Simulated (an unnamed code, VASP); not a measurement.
# TaN in VASP and in the unnamed code

```
CELL_PARAMETERS angstrom
0.00000 1.98834 2.17900
2.36966 0.00000 2.17900
2.36966 1.98834 0.00000
ATOMIC_POSITIONS crystal
Ta 0.50000 0.50000 0.50000
N 0.00000 0.00000 0.00000
```

Change from the starting cell: strain +0.0875 x Voigt [1, -1, 0, 0, 0, 0], atoms carried along.

Alike in both runs: task single point; functional r2SCAN; k mesh 18 × 18 × 18; occupations gaussian, width 0.15 eV; no spin polarisation.

|  | VASP | unnamed code |
| --- | --- | --- |
| version | VASP 6.6.1 | unnamed code |
| potentials or method | VASP PAW PBE potentials, release 64 (Ta_pv, N) | scalar-relativistic, plane waves, PAW |
| plane-wave cutoff (eV) | 520 | 500 |
| valence electrons in the cell | 16 | 18 |

The unnamed code gave:

| Quantity | Value |
| --- | --- |
| gap on the k mesh at the Fermi level (eV) | none |
| pressure (GPa) | 34.3 |
| traceless stress, the component that is largest in VASP (GPa) | 68.91 |

Task: Estimate VASP's values.

Result: gap on the k mesh at the Fermi level (eV): none; pressure (GPa): 36.8; traceless stress, the component that is largest in VASP (GPa): 69.59.

VASP's potentials were made for PBE, not for r2SCAN. A gap of «none» marks a metal or a gap that the smearing closes. Both programs put the cell under a high pressure, so it lies far from rest at this level. The functional is the same, so the differences come from potentials, cutoffs and numerics. VASP's potentials hold 16 valence electrons a cell and the unnamed code's 18, so a difference there can come from the potentials and not from the codes.

Spin-orbit coupling is off throughout.

How long it took:

- unnamed code: 70 s of wall time on 1 thread of an Intel Xeon at 2.5 GHz (Skylake/Cascade Lake), started by `dft run input.yaml --threads 1 --pin off --max-ram 2560MiB --backend cpu --events-out ev --progress --plain --runs-dir out`.

Each time is that of a single run on a host shared with other jobs, which can slow it. A run may also have computed things that aren't shown. The unnamed code was a development build.
